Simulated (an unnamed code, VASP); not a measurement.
## GeSb2Te4: VASP beside the unnamed code

```
Ge Sb Te
1.0
    -3.00724    3.00724    5.94423
     3.00724   -3.00724    5.94423
     3.00724    3.00724   -5.94423
Ge Sb Te
1 2 4
Direct
  0.00000 0.00000 0.00000
  0.50000 0.50000 0.00000
  0.25000 0.75000 0.50000
  0.50649 0.00649 0.50000
  0.24521 0.24521 0.00000
  0.99351 0.49351 0.50000
  0.75479 0.75479 0.00000
```

Alike in both runs: functional PBEsol; k mesh 8 × 8 × 8; occupations gaussian, width 0.1 eV; no spin polarisation.

The unnamed code relaxed the structure, and its values are those at the end. VASP's run is a single point on that final structure, the one shown.

```csv
,VASP,unnamed code
version,VASP 6.6.1,unnamed code
potentials or method,"VASP PAW PBE potentials, release 64 (Ge_d, Sb, Te)","scalar-relativistic, plane waves, PAW"
plane-wave cutoff (eV),520,420
valence electrons in the cell,48,108
```

```tsv
	VASP	unnamed code	unnamed code less VASP
gap on the k mesh at the Fermi level (eV)	none	none	-
pressure (GPa)	0.0	0.0	-0.05
```

VASP's potentials were made for PBE, not for PBEsol, and the unnamed code warns of the same on its side. A gap of «none» marks a metal or a gap that the smearing closes. VASP's potentials hold 48 valence electrons a cell and the unnamed code's 108, so a difference there can come from the potentials and not from the codes.

Spin-orbit coupling is off throughout.

How long it took:

|  | VASP | unnamed code |
| --- | --- | --- |
| wall time | not given | 42 s |
| run on | 1 core | 4 threads |
| processor | Intel Xeon Platinum 8375C (Ice Lake) | AMD EPYC 9R45 (Zen 5) |
| launch command | `mpirun -np 1 vasp_std > vasp.out` | `dft run input.yaml --threads 4 --pin off --max-ram 10240MiB --backend cpu --events-out ev --progress --plain --runs-dir out` |

Each run was timed once on a shared host, so it is rough. The unnamed code's time covers its whole relaxation, of 6 steps. The unnamed code was a development build.
